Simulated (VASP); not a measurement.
Here is a VASP 6.6.1 calculation.

File POSCAR:

```
BaHfO3
1.0
    4.0917818907      0.0000000000      0.0000000000
    0.0000000000      4.0917818907      0.0000000000
    0.0000000000      0.0000000000      4.0917789409
Ba Hf O
1 1 3
Direct
    0.5000000000      0.5000000000      0.9979971341
    0.0000000000      0.0000000000      0.4979944383
    0.0000000000      0.5000000000      0.4980131608
    0.5000000000      0.0000000000      0.4980131608
    0.0000000000      0.0000000000      0.9980038959
```

The input INCAR.step1:

```
PREC = Accurate
ENCUT = 520
ISMEAR = 0
SIGMA = 0.01
LREAL = False
LASPH = True
NELM = 60
NBANDS = 27
GGA = PE
ALGO = Normal
EDIFF = 1E-4
LWAVE = True
LCHARG = False
```

The input INCAR.step2:

```
PREC = Accurate
ENCUT = 520
EDIFF = 1E-6
ISMEAR = 0
SIGMA = 0.01
LREAL = False
LASPH = True
NELM = 60
ALGO = Normal
ISIF = 2
LWAVE = False
LCHARG = False
METAGGA = R2SCAN
LMIXTAU = True
NBANDS = 27
ISTART = 1
```

Contents of KPOINTS:

```
Automatic mesh
0
Gamma
  6 6 6
```

Potentials or basis: VASP PAW PBE potentials, release 64 (Ba_sv, Hf_pv, O).

Launch:

```sh
$ cat potpaw_PBE.64/Ba_sv/POTCAR potpaw_PBE.64/Hf_pv/POTCAR potpaw_PBE.64/O/POTCAR > POTCAR
$ cp INCAR.step1 INCAR
$ mpirun -np 1 vasp_std > vasp.out
$ cp INCAR.step2 INCAR
$ mpirun -np 1 vasp_std > vasp.out
```

Predict the pressure.

11.5 GPa.

Predict the band gap on the k mesh.

4.24 eV (least direct gap 4.40 eV).

Caveat: the cell stands under pressure; the PAW data sets were made with another functional, which shifts forces and pressure a little; spin-orbit coupling is left out, which moves the levels of the heavy elements. A k mesh can miss the band edges.

The r2SCAN single point behind this (5 atoms in its input) took 1.7 min of wall time on one MPI rank of Intel Xeon 6975P-C (Granite Rapids). The host was shared with other jobs, which can slow a run.
